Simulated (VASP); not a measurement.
# Ni (Fm-3m) in VASP: further runs

Runs on Ni. Level: PBE. Tasks: single point.

Everything below comes from runs of VASP 6.6.1. Logs are shortened: lines on timing, memory, paths and dates and some standing lists are left out, and cuts for length are marked.

## 1. The cell of the first run

It takes space group Fm-3m (No. 225, cubic). The conventional cell has a = 3.519 Å, b = 3.519 Å, c = 3.519 Å, α = 90.00°, β = 90.00°, γ = 90.00°. Within 3.3 Å of Ni (site symmetry m-3m) lie 12 Ni at 2.49 Å.

## 2. Single point, PBE, collinear spin, ferromagnetic start

Contents of INCAR:

```
PREC = Accurate
ENCUT = 520
EDIFF = 1E-6
ISMEAR = -1
SIGMA = 0.05
LREAL = False
LASPH = True
NELM = 150
ALGO = Normal
ISIF = 2
LWAVE = False
LCHARG = False
ISPIN = 2
MAGMOM = 1 1 1
LORBIT = 11
LMAXMIX = 4
GGA = PE
NBANDS = 26
```

Contents of KPOINTS:

```
regular mesh
0
Gamma
  19 19 7
```

Contents of POSCAR:

```
Ni
1.0
    0.0000000000      1.7593077719     -1.7593077719
   -1.7593077719      0.0000000000      1.7593077719
    3.5186155437      3.5186155437      3.5186155437
Ni
3
Direct
    0.0000000000      0.0000000000      0.0000000000
    0.3333333330      0.6666666670      0.3333333330
    0.6666666670      0.3333333330      0.6666666670
```

Potentials or basis: VASP PAW PBE potentials, release 64 (Ni).

Launch:

```bash
> cat potpaw_PBE.64/Ni/POTCAR > POTCAR
> mpirun -np 1 vasp_std > vasp.out
```

OUTCAR:

```text
PREC = Accurate
   ENCUT = 520
   EDIFF = 1E-6
   ISMEAR = -1
   LREAL = False
   LASPH = True
   NELM = 150
   ISIF = 2
   ISPIN = 2
   LORBIT = 11
   GGA = PE

 ion  position               nearest neighbor table
   1  0.000  0.000  0.000-   2 2.49   3 2.49   3 2.49   2 2.49   3 2.49   2 2.49
   2  0.333  0.667  0.333-   1 2.49   1 2.49   1 2.49   3 2.49   3 2.49   3 2.49
   3  0.667  0.333  0.667-   1 2.49   1 2.49   1 2.49   2 2.49   2 2.49   2 2.49

  LATTYP: Found a hexagonal cell.
 ALAT       =     2.4880369114
 C/A-ratio  =     2.4494897427

  Lattice vectors:

 A1 = (   0.0000000000,   1.7593077719,  -1.7593077719)
 A2 = (  -1.7593077719,   0.0000000000,   1.7593077719)
 A3 = (   3.5186155437,   3.5186155437,   3.5186155437)

Analysis of symmetry for initial positions (statically):
=====================================================================
 Subroutine PRICEL returns following result:

  LATTYP: Found a face centered cubic cell.
 ALAT       =     3.5186155402

  Lattice vectors:

 A1 = (   1.7593077701,   1.7593077701,  -0.0000000000)
 A2 = (  -0.0000000018,   1.7593077701,   1.7593077719)
 A3 = (   1.7593077754,   0.0000000035,   1.7593077719)

   3 primitive cells build up your supercell.

 Routine SETGRP: Setting up the symmetry group for a
 hexagonal supercell.

 Subroutine GETGRP returns: Found 12 space group operations
 (whereof 12 operations were pure point group operations)
 out of a pool of 24 trial point group operations.

The static configuration has the point symmetry D_3d.

Analysis of symmetry for dynamics (positions and initial velocities):
=====================================================================
 Subroutine PRICEL returns following result:

  LATTYP: Found a face centered cubic cell.
 ALAT       =     3.5186155402

  Lattice vectors:

 A1 = (   1.7593077701,   1.7593077701,  -0.0000000000)
 A2 = (  -0.0000000018,   1.7593077701,   1.7593077719)
 A3 = (   1.7593077754,   0.0000000035,   1.7593077719)

   3 primitive cells build up your supercell.

 Routine SETGRP: Setting up the symmetry group for a
 hexagonal supercell.

 Subroutine GETGRP returns: Found 12 space group operations
 (whereof 12 operations were pure point group operations)
 out of a pool of 24 trial point group operations.

The dynamic configuration has the point symmetry D_3d.

Analysis of structural, dynamic, and magnetic symmetry:
=====================================================================
 Subroutine PRICEL returns following result:

  LATTYP: Found a face centered cubic cell.
 ALAT       =     3.5186155402

  Lattice vectors:

 A1 = (   1.7593077701,   1.7593077701,  -0.0000000000)
 A2 = (  -0.0000000018,   1.7593077701,   1.7593077719)
 A3 = (   1.7593077754,   0.0000000035,   1.7593077719)

   3 primitive cells build up your supercell.

 Routine SETGRP: Setting up the symmetry group for a
 hexagonal supercell.

 Subroutine GETGRP returns: Found 12 space group operations
 (whereof 12 operations were pure point group operations)
 out of a pool of 24 trial point group operations.

The overall configuration has the point symmetry D_3d.

 Subroutine INISYM returns: Found 12 space group operations
 (whereof 12 operations are pure point group operations),
 and found     3 'primitive' translations

----------------------------------------------------------------------------------------

                                     Primitive cell

  volume of cell :      10.8907

  direct lattice vectors                    reciprocal lattice vectors
     1.759307770  1.759307770 -0.000000000     0.284202689  0.284202690 -0.284202690
    -0.000000002  1.759307770  1.759307772    -0.284202689  0.284202689  0.284202689
     1.759307775  0.000000003  1.759307772     0.284202689 -0.284202689  0.284202689

  length of vectors
     2.488036909  2.488036910  2.488036914     0.492253498  0.492253497  0.492253497

  position of ions in fractional coordinates (direct lattice)
     0.000000000  0.000000000  0.000000000

  ion indices of the primitive-cell ions
   primitive index   ion index
                 1           1

----------------------------------------------------------------------------------------

 KPOINTS: regular mesh

Automatic generation of k-mesh.
 Grid dimensions read from file:
 generate k-points for:   19   19    7

 Generating k-lattice:

  Cartesian coordinates                     Fractional coordinates (reciprocal lattice)
    -0.009972024  0.019944048 -0.009972024     0.052631579  0.000000000  0.000000000
    -0.019944048  0.009972024  0.009972024     0.000000000  0.052631579  0.000000000
     0.013533461  0.013533461  0.013533461     0.000000000  0.000000000  0.142857143

  Length of vectors
     0.024426371  0.024426371  0.023440643

  Shift w.r.t. Gamma in fractional coordinates (k-lattice)
     0.000000000  0.000000000  0.000000000

 Subroutine IBZKPT returns following result:
 ===========================================

 Found    250 irreducible k-points:

 Following reciprocal coordinates:
            Coordinates               Weight
  0.000000  0.000000  0.000000      1.000000
  0.052632  0.000000  0.000000      6.000000
  0.105263  0.000000  0.000000      6.000000
  0.157895  0.000000  0.000000      6.000000
  0.210526  0.000000  0.000000      6.000000
  0.263158  0.000000  0.000000      6.000000
[... 16 lines left out ...]
  0.263158  0.105263  0.000000     12.000000
  0.315789  0.105263 -0.000000     12.000000
 [... further k-points ...]
   k-points           NKPTS =    250   k-points in BZ     NKDIM =    250   number of bands    NBANDS=     26
   number of dos      NEDOS =    301   number of ions     NIONS =      3
   total plane-waves  NPLWV =  19200
   dimension x,y,z NGX =    20 NGY =   20 NGZ =   48
   dimension x,y,z NGXF=    40 NGYF=   40 NGZF=   96
   ions per type =               3
   NGX,Y,Z   is equivalent  to a cutoff of  13.36, 13.36, 13.09 a.u.
   NGXF,Y,Z  is equivalent  to a cutoff of  26.73, 26.73, 26.19 a.u.
 SYSTEM =  unknown system
   PREC   = accura    normal or accurate (medium, high low for compatibility)
   ISTART =      0    job   : 0-new  1-cont  2-samecut
   ICHARG =      2    charge: 1-file 2-atom 10-const
   ISPIN  =      2    spin polarized calculation?
   LNONCOLLINEAR =      F non collinear calculations
   LSORBIT =      F    spin-orbit coupling
   LASPH  =      T    aspherical Exc in radial PAW
   ENCUT  =  520.0 eV  38.22 Ry    6.18 a.u.   4.63  4.63 11.33*2*pi/ulx,y,z
   NELM   =    150;   NELMIN=  2; NELMDL= -5     # of ELM steps
   EDIFF  = 0.1E-05   stopping-criterion for ELM
   LREAL  =      F    real-space projection
   EDIFFG = 0.1E-04   stopping-criterion for IOM
   NSW    =      0    number of steps for IOM
   IBRION =     -1    ionic relax: 0-MD 1-quasi-New 2-CG
   NFREE  =      0    steps in history (QN), initial steepest desc. (CG)
   ISIF   =      2    stress and relaxation
   ISYM   =      2    0-nonsym 1-usesym 2-fastsym
   POTIM  = 0.5000    time-step for ionic-motion
   TEBEG  =    0.0;   TEEND  =   0.0 temperature during run
   PSTRESS=    0.0 pullay stress
   NELECT =      30.0000    total number of electrons
   NUPDOWN=      -1.0000    fix difference up-down
   EMIN   =  10.00;   EMAX   =-10.00  energy-range for DOS
   EFERMI =   0.00;   METHOD = LEGACY
   ISMEAR =    -1;   SIGMA  =   0.05  broadening in eV -4-tet -1-fermi 0-gaus
   EFERMI_NEDOS =   21; number of points for ismear=-14 and -15
   IALGO  =     38    algorithm
   IMIX   =      4    mixing-type and parameters
     AMIX     =   0.40;   BMIX     =  1.00
     AMIX_MAG =   1.60;   BMIX_MAG =  1.00
  volume/ion in A,a.u.               =      10.89        73.49
  Fermi-wavevector in a.u.,A,eV,Ry     =   1.591194  3.006920 34.448549  2.531897
  Thomas-Fermi vector in A             =   2.689772
   LORBIT       =     11    0 simple, 1 ext, 2 COOP (PROOUT), +10 PAW based schemes
   GGA     = PE    functional components
   LHFCALC =     F    Hartree Fock is set to
   AEXX    =    0.0000 exact exchange contribution
   IVDW    =     0    specifies the selected vdW correction
   LEPSILON=     F    determine dielectric tensor
   LRPA    =     F    only Hartree local field effects (RPA)
 spin polarized calculation
  energy-cutoff  :      520.00
  volume of cell :       32.67
 maximum number of plane-waves:       895
 NGX is ok and might be reduce to    20

 number of electron      30.0000009 magnetization       1.8833565

 Free energy of the ion-electron system (eV)
  ---------------------------------------------------
  ext. energy  EPLUGINS =         0.00000000
  ---------------------------------------------------
  free energy    TOTEN  =       -16.43099520 eV

  energy without entropy =      -16.38709223  energy(sigma->0) =      -16.40904372

 E-fermi :   9.3646     XC(G=0): -13.2497

 val. band max:        9.3633261523   @ k =   0.1053   0.0526   0.1429
 cond. band min:       9.3650755436   @ k =   0.3684   0.0000   0.4286
 fundamental gap:      0.0017493913
 Fermi energy:         9.3646170981

 spin component 1

 k-point     1 :       0.0000    0.0000    0.0000
  band No.  band energies     occupation
      1       0.3589      1.00000
      2       3.7864      1.00000
      3       3.7864      1.00000
      4       6.9297      1.00000
      5       6.9297      1.00000
      6       6.9301      1.00000
[... 18 lines left out ...]
     25      34.3155      0.00000
     26      34.3155      0.00000
[... 644 lines left out ...]
      4       5.4574      1.00000
      5       6.2564      1.00000
      6       6.3988      1.00000
[... 18 lines left out ...]
     25      26.8484      0.00000
     26      27.0529      0.00000

 [... further k-points ...]

 spin component 2

 k-point     1 :       0.0000    0.0000    0.0000
  band No.  band energies     occupation
      1       0.3241      1.00000
      2       3.9055      1.00000
      3       3.9055      1.00000
      4       7.4099      1.00000
      5       7.4099      1.00000
      6       7.6845      1.00000
[... 18 lines left out ...]
     25      34.4113      0.00000
     26      34.4113      0.00000
[... 644 lines left out ...]
      4       6.0666      1.00000
      5       6.6801      1.00000
      6       6.9749      1.00000
[... 18 lines left out ...]
     25      26.9246      0.00000
     26      27.1334      0.00000

 [... further k-points ...]
[... 5 lines left out ...]
  --------------------------------------------------------------------------------------
  -------------------------------------------------------------------------------------
  Total       -0.0061575     -0.0061575     -0.0061575     -0.0024181     -0.0024181     -0.0024181
  in kB       -0.3019538     -0.3019538     -0.3019538     -0.1185789     -0.1185789     -0.1185789
  external PRESSURE =      -0.3019538 kB  Pullay stress =       0.0000000 kB

 VOLUME and BASIS-vectors are now :
 -----------------------------------------------------------------------------
  energy-cutoff  :      520.00
  volume of cell :       32.67
      direct lattice vectors                 reciprocal lattice vectors
     0.000000000  1.759307772 -1.759307772    -0.189468460  0.378936919 -0.189468460
    -1.759307772  0.000000000  1.759307772    -0.378936919  0.189468460  0.189468460
     3.518615544  3.518615544  3.518615544     0.094734230  0.094734230  0.094734230

 POSITION                                       TOTAL-FORCE (eV/Angst)
 -----------------------------------------------------------------------------------
      0.00000      0.00000      0.00000        -0.000000     -0.000000      0.000000
     -0.00000      1.75931      1.75931         0.000000      0.000000     -0.000000
      1.75931      3.51862      1.75931        -0.000000     -0.000000      0.000000
 -----------------------------------------------------------------------------------
    total drift:                                0.000000     -0.000000      0.000000

  FREE ENERGIE OF THE ION-ELECTRON SYSTEM (eV)
  ---------------------------------------------------
  free  energy   TOTEN  =       -16.4309952037 eV

  energy  without entropy=      -16.3870922312  energy(sigma->0) =      -16.40904372

 total charge

# of ion       s       p       d       tot
------------------------------------------
    1        0.497   0.497   8.314   9.308
    2        0.497   0.497   8.314   9.308
    3        0.497   0.497   8.314   9.308
--------------------------------------------------
tot          1.492   1.491  24.942  27.924

 magnetization (x)

# of ion       s       p       d       tot
------------------------------------------
    1       -0.006  -0.025   0.671   0.640
    2       -0.006  -0.025   0.671   0.640
    3       -0.006  -0.025   0.671   0.640
--------------------------------------------------
tot         -0.019  -0.075   2.014   1.920
```

It took 5.8 min on 1 thread of Intel Xeon 8259CL, shared host; peak memory 0.38 GiB.

What came out:

```yaml
Free_energy: -16.4310 eV
Pressure: 0.0 GPa
Net_moment: 1.88 μB per cell
Site_moments: Ni +0.64 μB
Valence_electrons_inside_the_program's_atomic_spheres: Ni 9.31
```

Levels at points of the mesh, in eV from the Fermi level:
Spin up:
| k point | band 12 | band 13 | band 14 | band 15 | band 16 | band 17 | band 18 | band 19 | band 20 | band 21 |
| --- | --- | --- | --- | --- | --- | --- | --- | --- | --- | --- |
| (0.00, 0.00, 0.00) | -2.28 | -1.26 | -1.26 | -0.94 | -0.94 | -0.94 | -0.94 | 10.49 | 10.49 | 23.02 |
Spin down:
```tsv
k point	band 11	band 12	band 13	band 14	band 15	band 16	band 17	band 18
(0.00, 0.00, 0.00)	-1.63	-1.63	-0.67	-0.67	-0.23	-0.23	-0.23	-0.23
```

## 3. Single point, PBE, collinear spin, ferromagnetic start

Contents of INCAR:

```
SYSTEM = Ni
PREC = Accurate
ENCUT = 520
EDIFF = 1E-6
ISMEAR = -1
SIGMA = 0.05
LREAL = .FALSE.
LASPH = .TRUE.
NELM = 150
ALGO = Normal
ISIF = 2
LWAVE = .FALSE.
LCHARG = .FALSE.
ISPIN = 2
MAGMOM = 1 1 1
LORBIT = 11
LMAXMIX = 4
GGA = PE
NBANDS = 26
```

Contents of KPOINTS:

```
regular mesh
0
G
  19 19 7
  0 0 0
```

POSCAR is that of step 2.

Potentials or basis: VASP PAW PBE potentials, release 64 (Ni).

Launch:

```bash
> cat potpaw_PBE.64/Ni/POTCAR > POTCAR
> mpirun -np 1 vasp_std > vasp.out
```

OUTCAR:

```text
SYSTEM = Ni
   PREC = Accurate
   ENCUT = 520
   EDIFF = 1E-6
   ISMEAR = -1
   LREAL = .FALSE.
   LASPH = .TRUE.
   NELM = 150
   ISIF = 2
   ISPIN = 2
   LORBIT = 11
   GGA = PE

 ion  position               nearest neighbor table
   1  0.000  0.000  0.000-   2 2.49   3 2.49   3 2.49   2 2.49   3 2.49   2 2.49
   2  0.333  0.667  0.333-   1 2.49   1 2.49   1 2.49   3 2.49   3 2.49   3 2.49
   3  0.667  0.333  0.667-   1 2.49   1 2.49   1 2.49   2 2.49   2 2.49   2 2.49

  LATTYP: Found a hexagonal cell.
 ALAT       =     2.4880369114
 C/A-ratio  =     2.4494897427

  Lattice vectors:

 A1 = (   0.0000000000,   1.7593077719,  -1.7593077719)
[... 1638 lines left out ...]
  energy-cutoff  :      520.00
  volume of cell :       32.67
      direct lattice vectors                 reciprocal lattice vectors
     0.000000000  1.759307772 -1.759307772    -0.189468460  0.378936919 -0.189468460
    -1.759307772  0.000000000  1.759307772    -0.378936919  0.189468460  0.189468460
     3.518615544  3.518615544  3.518615544     0.094734230  0.094734230  0.094734230

 POSITION                                       TOTAL-FORCE (eV/Angst)
 -----------------------------------------------------------------------------------
      0.00000      0.00000      0.00000        -0.000000     -0.000000      0.000000
     -0.00000      1.75931      1.75931         0.000000      0.000000     -0.000000
      1.75931      3.51862      1.75931        -0.000000     -0.000000      0.000000
 -----------------------------------------------------------------------------------
    total drift:                                0.000000     -0.000000      0.000000

  FREE ENERGIE OF THE ION-ELECTRON SYSTEM (eV)
  ---------------------------------------------------
  free  energy   TOTEN  =       -16.4309952037 eV

  energy  without entropy=      -16.3870922312  energy(sigma->0) =      -16.40904372

 total charge

# of ion       s       p       d       tot
------------------------------------------
    1        0.497   0.497   8.314   9.308
    2        0.497   0.497   8.314   9.308
    3        0.497   0.497   8.314   9.308
--------------------------------------------------
tot          1.492   1.491  24.942  27.924

 magnetization (x)

# of ion       s       p       d       tot
------------------------------------------
    1       -0.006  -0.025   0.671   0.640
    2       -0.006  -0.025   0.671   0.640
    3       -0.006  -0.025   0.671   0.640
--------------------------------------------------
tot         -0.019  -0.075   2.014   1.920
```

OSZICAR:

```text
N       E                     dE             d eps       ncg     rms          rms(c)
DAV:   1     0.171075377774E+03    0.17108E+03   -0.12899E+04 27560   0.162E+03
DAV:   2    -0.923670352410E+01   -0.18031E+03   -0.16692E+03 26078   0.286E+02
DAV:   3    -0.193422603347E+02   -0.10106E+02   -0.95449E+01 28366   0.858E+01
DAV:   4    -0.195020379246E+02   -0.15978E+00   -0.15960E+00 29406   0.104E+01
DAV:   5    -0.195072235642E+02   -0.51856E-02   -0.51851E-02 29678   0.167E+00    0.172E+01
DAV:   6    -0.174214274231E+02    0.20858E+01   -0.15788E+01 29190   0.699E+01    0.106E+01
DAV:   7    -0.164731626531E+02    0.94826E+00   -0.33281E+00 30368   0.289E+01    0.324E+00
DAV:   8    -0.164403540999E+02    0.32809E-01   -0.37580E-02 33444   0.186E+00    0.157E+00
DAV:   9    -0.164327799871E+02    0.75741E-02   -0.21345E-03 36828   0.383E-01    0.495E-01
DAV:  10    -0.164309006683E+02    0.18793E-02   -0.38517E-04 37630   0.239E-01    0.681E-02
DAV:  11    -0.164310137959E+02   -0.11313E-03   -0.17070E-04 33610   0.152E-01    0.400E-02
DAV:  12    -0.164309948799E+02    0.18916E-04   -0.10180E-05 33888   0.311E-02    0.191E-02
DAV:  13    -0.164309952037E+02   -0.32383E-06   -0.30973E-06 26164   0.156E-02
   1 F= -.16430995E+02 E0= -.16409044E+02  d E =-.439030E-01  mag=     1.8834
```

It took 5.6 min on 1 thread of Intel Xeon 8481C, shared host; peak memory 0.38 GiB.

Results:

```yaml
Free_energy: -16.4310 eV
Pressure: 0.0 GPa
Net_moment: 1.88 μB per cell
Site_moments: Ni +0.64 μB
Valence_electrons_inside_the_program's_atomic_spheres: Ni 9.31
```
